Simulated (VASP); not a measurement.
# SnSe (Fm-3m) in VASP: single point with r2SCAN

Aim: the single point of SnSe with r2SCAN.

All numbers are computed with VASP 6.6.1; they aren't measurements. Logs are shortened: lines on timing, memory, paths and dates and some standing lists are left out, and cuts for length are marked.

## Step 1: The cell of the first run

It takes space group Fm-3m (No. 225, cubic). The conventional cell has a = 6.020 Å, b = 6.020 Å, c = 6.020 Å, α = 90.00°, β = 90.00°, γ = 90.00°. Sn (site symmetry m-3m) has 6 Se at 3.01 Å within 4.0 Å. Se (site symmetry m-3m) has 6 Sn at 3.01 Å within 4.0 Å.

## Step 2: Single point, r2SCAN

Input file POSCAR:

```
SnSe
1.0
    0.0000000000      3.0100000000      3.0100000000
    3.0100000000      0.0000000000      3.0100000000
    3.0100000000      3.0100000000      0.0000000000
Sn Se
1 1
Direct
    0.0000000000      0.0000000000      0.0000000000
    0.5000000000      0.5000000000      0.5000000000
```

Input file INCAR.step1:

```
SYSTEM = SnSe
  ALGO = Normal
  EDIFF = 1E-5
  ENCUT = 550
  GGA = PE
  GGA_COMPAT = .FALSE.
  ISMEAR = -1
  LASPH = .TRUE.
  LCHARG = .FALSE.
  LREAL = .FALSE.
  LWAVE = .TRUE.
  NBANDS = 17
  NELM = 120
  PREC = Accurate
  SIGMA = 0.01
```

Input file INCAR.step2:

```
SYSTEM = SnSe
  ALGO = Normal
  EDIFF = 1E-6
  ENCUT = 550
  GGA_COMPAT = .FALSE.
  ISIF = 2
  ISMEAR = -1
  ISTART = 1
  LASPH = .TRUE.
  LCHARG = .TRUE.
  LELF = .TRUE.
  LMIXTAU = .TRUE.
  LREAL = .FALSE.
  LVHAR = .TRUE.
  LWAVE = .FALSE.
  METAGGA = R2SCAN
  NBANDS = 17
  NELM = 120
  PREC = Accurate
  SIGMA = 0.01
```

Input file KPOINTS:

```
k-points
0
G
  6 6 6
  0 0 0
```

Potentials or basis: VASP PAW PBE potentials, release 64 (Sn_d, Se).

The run is started by

```
$ cat potpaw_PBE.64/Sn_d/POTCAR potpaw_PBE.64/Se/POTCAR > POTCAR
$ cp INCAR.step1 INCAR
$ mpirun -np 1 vasp_std > vasp.out
$ cp INCAR.step2 INCAR
$ mpirun -np 1 vasp_std > vasp.out
```

OUTCAR:

```text
SYSTEM = SnSe
   EDIFF = 1E-6
   ENCUT = 550
   ISIF = 2
   ISMEAR = -1
   ISTART = 1
   LASPH = .TRUE.
   LREAL = .FALSE.
   METAGGA = R2SCAN
   NELM = 120
   PREC = Accurate

 ion  position               nearest neighbor table
   1  0.000  0.000  0.000-   2 3.01   2 3.01   2 3.01   2 3.01   2 3.01   2 3.01
   2  0.500  0.500  0.500-   1 3.01   1 3.01   1 3.01   1 3.01   1 3.01   1 3.01

  LATTYP: Found a face centered cubic cell.
 ALAT       =     6.0200000000

  Lattice vectors:

 A1 = (   0.0000000000,   3.0100000000,   3.0100000000)
 A2 = (   3.0100000000,   0.0000000000,   3.0100000000)
 A3 = (   3.0100000000,   3.0100000000,   0.0000000000)

Analysis of symmetry for initial positions (statically):
=====================================================================
 Subroutine PRICEL returns:
 Original cell was already a primitive cell.

 Routine SETGRP: Setting up the symmetry group for a
 face centered cubic supercell.

 Subroutine GETGRP returns: Found 48 space group operations
 (whereof 48 operations were pure point group operations)
 out of a pool of 48 trial point group operations.

The static configuration has the point symmetry O_h .

Analysis of symmetry for dynamics (positions and initial velocities):
=====================================================================
 Subroutine PRICEL returns:
 Original cell was already a primitive cell.

 Routine SETGRP: Setting up the symmetry group for a
 face centered cubic supercell.

 Subroutine GETGRP returns: Found 48 space group operations
 (whereof 48 operations were pure point group operations)
 out of a pool of 48 trial point group operations.

The dynamic configuration has the point symmetry O_h .

 Subroutine INISYM returns: Found 48 space group operations
 (whereof 48 operations are pure point group operations),
 and found     1 'primitive' translations

----------------------------------------------------------------------------------------

                                     Primitive cell

  volume of cell :      54.5418

  direct lattice vectors                    reciprocal lattice vectors
     0.000000000  3.010000000  3.010000000    -0.166112957  0.166112957  0.166112957
     3.010000000  0.000000000  3.010000000     0.166112957 -0.166112957  0.166112957
     3.010000000  3.010000000  0.000000000     0.166112957  0.166112957 -0.166112957

  length of vectors
     4.256782823  4.256782823  4.256782823     0.287716081  0.287716081  0.287716081

  position of ions in fractional coordinates (direct lattice)
     0.000000000  0.000000000  0.000000000
     0.500000000  0.500000000  0.500000000

  ion indices of the primitive-cell ions
   primitive index   ion index
                 1           1
                 2           2

----------------------------------------------------------------------------------------

 KPOINTS: k-points

Automatic generation of k-mesh.
 Grid dimensions read from file:
 generate k-points for:    6    6    6

 Generating k-lattice:

  Cartesian coordinates                     Fractional coordinates (reciprocal lattice)
    -0.027685493  0.027685493  0.027685493     0.166666667  0.000000000  0.000000000
     0.027685493 -0.027685493  0.027685493     0.000000000  0.166666667  0.000000000
     0.027685493  0.027685493 -0.027685493     0.000000000  0.000000000  0.166666667

  Length of vectors
     0.047952680  0.047952680  0.047952680

  Shift w.r.t. Gamma in fractional coordinates (k-lattice)
     0.000000000  0.000000000  0.000000000

 Subroutine IBZKPT returns following result:
 ===========================================

 Found     16 irreducible k-points:

 Following reciprocal coordinates:
            Coordinates               Weight
  0.000000  0.000000  0.000000      1.000000
  0.166667  0.000000  0.000000      8.000000
  0.333333  0.000000  0.000000      8.000000
  0.500000  0.000000  0.000000      4.000000
  0.166667  0.166667  0.000000      6.000000
  0.333333  0.166667  0.000000     24.000000
[... 8 lines left out ...]
 -0.333333  0.333333  0.166667     24.000000
 -0.333333  0.500000  0.166667     12.000000
   k-points           NKPTS =     16   k-points in BZ     NKDIM =     16   number of bands    NBANDS=     17
   number of dos      NEDOS =    301   number of ions     NIONS =      2
   total plane-waves  NPLWV =  46656
   dimension x,y,z NGX =    36 NGY =   36 NGZ =   36
   dimension x,y,z NGXF=    72 NGYF=   72 NGZF=   72
   ions per type =               1   1
   NGX,Y,Z   is equivalent  to a cutoff of  14.06, 14.06, 14.06 a.u.
   NGXF,Y,Z  is equivalent  to a cutoff of  28.12, 28.12, 28.12 a.u.
 SYSTEM =  SnSe
   PREC   = accura    normal or accurate (medium, high low for compatibility)
   ISTART =      1    job   : 0-new  1-cont  2-samecut
   ICHARG =      0    charge: 1-file 2-atom 10-const
   ISPIN  =      1    spin polarized calculation?
   LNONCOLLINEAR =      F non collinear calculations
   LSORBIT =      F    spin-orbit coupling
   LASPH  =      T    aspherical Exc in radial PAW
   ENCUT  =  550.0 eV  40.42 Ry    6.36 a.u.   8.14  8.14  8.14*2*pi/ulx,y,z
   NELM   =    120;   NELMIN=  2; NELMDL=  0     # of ELM steps
   EDIFF  = 0.1E-05   stopping-criterion for ELM
   LREAL  =      F    real-space projection
   EDIFFG = 0.1E-04   stopping-criterion for IOM
   NSW    =      0    number of steps for IOM
   IBRION =     -1    ionic relax: 0-MD 1-quasi-New 2-CG
   NFREE  =      0    steps in history (QN), initial steepest desc. (CG)
   ISIF   =      2    stress and relaxation
   ISYM   =      2    0-nonsym 1-usesym 2-fastsym
   POTIM  = 0.5000    time-step for ionic-motion
   TEBEG  =    0.0;   TEEND  =   0.0 temperature during run
   PSTRESS=    0.0 pullay stress
   NELECT =      20.0000    total number of electrons
   NUPDOWN=      -1.0000    fix difference up-down
   EMIN   =  10.00;   EMAX   =-10.00  energy-range for DOS
   EFERMI =   0.00;   METHOD = LEGACY
   ISMEAR =    -1;   SIGMA  =   0.01  broadening in eV -4-tet -1-fermi 0-gaus
   EFERMI_NEDOS =   21; number of points for ismear=-14 and -15
   IALGO  =     38    algorithm
   IMIX   =      4    mixing-type and parameters
     AMIX     =   0.40;   BMIX     =  1.00
     AMIX_MAG =   1.60;   BMIX_MAG =  1.00
  volume/ion in A,a.u.               =      27.27       184.03
  Fermi-wavevector in a.u.,A,eV,Ry     =   1.171768  2.214321 18.681350  1.373040
  Thomas-Fermi vector in A             =   2.308207
   LORBIT       =      0    0 simple, 1 ext, 2 COOP (PROOUT), +10 PAW based schemes
   METAGGA = R2SCAN    functional components
   LHFCALC =     F    Hartree Fock is set to
   AEXX    =    0.0000 exact exchange contribution
   IVDW    =     0    specifies the selected vdW correction
   LEPSILON=     F    determine dielectric tensor
   LRPA    =     F    only Hartree local field effects (RPA)
 non-spin polarized calculation
  energy-cutoff  :      550.00
  volume of cell :       54.54
 maximum number of plane-waves:      1639
 NGX is ok and might be reduce to    36

 number of electron      19.9999999 magnetization

 Free energy of the ion-electron system (eV)
  ---------------------------------------------------
  ext. energy  EPLUGINS =         0.00000000
  ---------------------------------------------------
  free energy    TOTEN  =       -39.89153544 eV

  energy without entropy =      -39.89153544  energy(sigma->0) =      -39.89153544

 E-fermi :   5.9132     XC(G=0): -10.1967

 val. band max:        5.7015267822   @ k =   0.5000   0.0000   0.0000
 cond. band min:       6.1550365878   @ k =   0.5000   0.0000   0.0000
 fundamental gap:      0.4535098056
 Fermi energy:         5.9132435105

 k-point     1 :       0.0000    0.0000    0.0000
  band No.  band energies     occupation
      1     -16.8491      2.00000
      2     -16.8491      2.00000
      3     -16.8465      2.00000
      4     -16.8465      2.00000
      5     -16.8465      2.00000
      6      -9.0327      2.00000
[... 9 lines left out ...]
     16      11.7447      0.00000
     17      14.0161      0.00000

 k-point     2 :       0.1667    0.0000    0.0000
  band No.  band energies     occupation
      1     -16.8510      2.00000
      2     -16.8510      2.00000
      3     -16.8458      2.00000
      4     -16.8435      2.00000
      5     -16.8435      2.00000
      6      -8.8342      2.00000
[... 9 lines left out ...]
     16      12.3908      0.00000
     17      15.7821      0.00000

 k-point     3 :       0.3333    0.0000    0.0000
  band No.  band energies     occupation
      1     -16.8554      2.00000
      2     -16.8554      2.00000
      3     -16.8446      2.00000
      4     -16.8370      2.00000
      5     -16.8370      2.00000
      6      -8.3598      2.00000
[... 9 lines left out ...]
     16      14.0812      0.00000
     17      17.9777      0.00000

 k-point     4 :       0.5000    0.0000    0.0000
  band No.  band energies     occupation
      1     -16.8576      2.00000
      2     -16.8576      2.00000
      3     -16.8439      2.00000
      4     -16.8336      2.00000
      5     -16.8336      2.00000
      6      -8.0620      2.00000
[... 9 lines left out ...]
     16      16.1951      0.00000
     17      16.1951      0.00000
[... 183 lines left out ...]
      1     -16.8665      2.00000
      2     -16.8494      2.00000
      3     -16.8460      2.00000
      4     -16.8352      2.00000
      5     -16.8333      2.00000
      6      -8.0257      2.00000
[... 9 lines left out ...]
     16      15.9888      0.00000
     17      16.5187      0.00000

 k-point    15 :      -0.3333    0.3333    0.1667
  band No.  band energies     occupation
      1     -16.8681      2.00000
      2     -16.8507      2.00000
      3     -16.8409      2.00000
      4     -16.8394      2.00000
      5     -16.8308      2.00000
      6      -7.8224      2.00000
[... 9 lines left out ...]
     16      17.4638      0.00000
     17      17.6238      0.00000

 k-point    16 :      -0.3333    0.5000    0.1667
  band No.  band energies     occupation
      1     -16.8749      2.00000
      2     -16.8471      2.00000
      3     -16.8462      2.00000
      4     -16.8348      2.00000
      5     -16.8285      2.00000
      6      -7.7426      2.00000
[... 9 lines left out ...]
     16      17.1988      0.00000
     17      18.7472      0.00000

------------------------ aborting loop because EDIFF is reached ----------------------------------------

  FORCE on cell =-STRESS in cart. coord.  units (eV):
  Direction    XX          YY          ZZ          XY          YZ          ZX
  --------------------------------------------------------------------------------------
  -------------------------------------------------------------------------------------
  Total       -0.1502206     -0.1502206     -0.1502206      0.0000000      0.0000000      0.0000000
  in kB       -4.4127632     -4.4127632     -4.4127632      0.0000000      0.0000000      0.0000000
  external PRESSURE =      -4.4127632 kB  Pullay stress =       0.0000000 kB

 VOLUME and BASIS-vectors are now :
 -----------------------------------------------------------------------------
  energy-cutoff  :      550.00
  volume of cell :       54.54
      direct lattice vectors                 reciprocal lattice vectors
     0.000000000  3.010000000  3.010000000    -0.166112957  0.166112957  0.166112957
     3.010000000  0.000000000  3.010000000     0.166112957 -0.166112957  0.166112957
     3.010000000  3.010000000  0.000000000     0.166112957  0.166112957 -0.166112957

 POSITION                                       TOTAL-FORCE (eV/Angst)
 -----------------------------------------------------------------------------------
      0.00000      0.00000      0.00000        -0.000000      0.000000     -0.000000
      3.01000      3.01000      3.01000         0.000000     -0.000000      0.000000
 -----------------------------------------------------------------------------------
    total drift:                               -0.000000      0.000000      0.000000

  FREE ENERGIE OF THE ION-ELECTRON SYSTEM (eV)
  ---------------------------------------------------
  free  energy   TOTEN  =       -39.8915354427 eV

  energy  without entropy=      -39.8915354427  energy(sigma->0) =      -39.89153544
```

Run time: 74 s. Hardware: 1 thread of Intel Xeon 8481C, shared host; peak memory 0.22 GiB.

Results:

```yaml
Free_energy: -39.8915 eV
Pressure: -0.4 GPa
Band_gap_on_the_k_mesh: 0.45 eV
```

Levels at points of the mesh, in eV from the valence-band top:
| k point | band 7 | band 8 | band 9 | band 10 | band 11 | band 12 | band 13 | band 14 |
| --- | --- | --- | --- | --- | --- | --- | --- | --- |
| (0.00, 0.00, 0.00) | -5.26 | -2.65 | -2.65 | -2.65 | 4.36 | 4.36 | 4.36 | 6.04 |
| (0.50, 0.00, 0.00) | -8.57 | -2.38 | -2.38 | 0.00 | 0.45 | 1.13 | 1.13 | 8.57 |
| (0.50, 0.50, 0.00) | -6.35 | -5.95 | -4.11 | -4.11 | 3.12 | 5.46 | 5.46 | 6.15 |

Caveat: semilocal functionals underestimate gaps, and a narrow one can read as zero; the PAW data sets were made with another functional, which shifts forces and pressure a little; spin-orbit coupling is left out, which moves the levels of the heavy elements. A k mesh can miss the band edges.
